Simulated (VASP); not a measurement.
Wanted: the native input for a VASP 6.6.1 run.

* Task: single point
* Functional: LDA
* Potentials or basis: VASP PAW LDA potentials, release 64 (La, C)
* Cutoff: 520 eV
* k mesh: 12 × 12 × 12
* Occupations: gaussian, width 0.05 eV
* Spin: no spin polarisation
* Dipole correction: no
* Further INCAR settings: ALGO = Normal; EDIFF = 1e-06; NBANDS = 14

The structure of LaC lies in POSCAR:

```
LaC
1.0
    3.2809728104      0.0000000000      0.0000000000
    0.0000000000      3.2809728104      0.0000000000
    0.0000000000      0.0000000000      3.2809728104
La C
1 1
Direct
    0.0000000000      0.0000000000      0.0000000000
    0.5000000000      0.5000000000      0.5000000000
```

One way to write it, as run:

INCAR

```
SYSTEM = LaC
ALGO = Normal
EDIFF = 1E-6
ENCUT = 520
GGA = CA
ISIF = 2
ISMEAR = 0
LASPH = .TRUE.
LCHARG = .FALSE.
LREAL = .FALSE.
LWAVE = .FALSE.
NBANDS = 14
NELM = 100
PREC = Accurate
SIGMA = 0.05
```

KPOINTS

```
k-points
0
G
  12 12 12
  0 0 0
```

Potentials or basis: VASP PAW LDA potentials, release 64 (La, C).

The run is started by

```console
$ cat potpaw_LDA.64/La/POTCAR potpaw_LDA.64/C/POTCAR > POTCAR
$ mpirun -np 1 vasp_std > vasp.out
```

Results of the run:

The pressure is -7.0 GPa and the band gap on the k mesh is zero (an odd number of electrons rules out a gap without spin polarisation).

Caveat: the cell stands under tension; spin-orbit coupling is left out, which moves the levels of the heavy elements; an odd number of electrons without spin polarisation forces a metal; a magnetic or distorted state may lie lower.

It took 11 s on 1 thread of Intel Xeon 8481C, with other jobs on the host, peak memory 0.18 GiB.
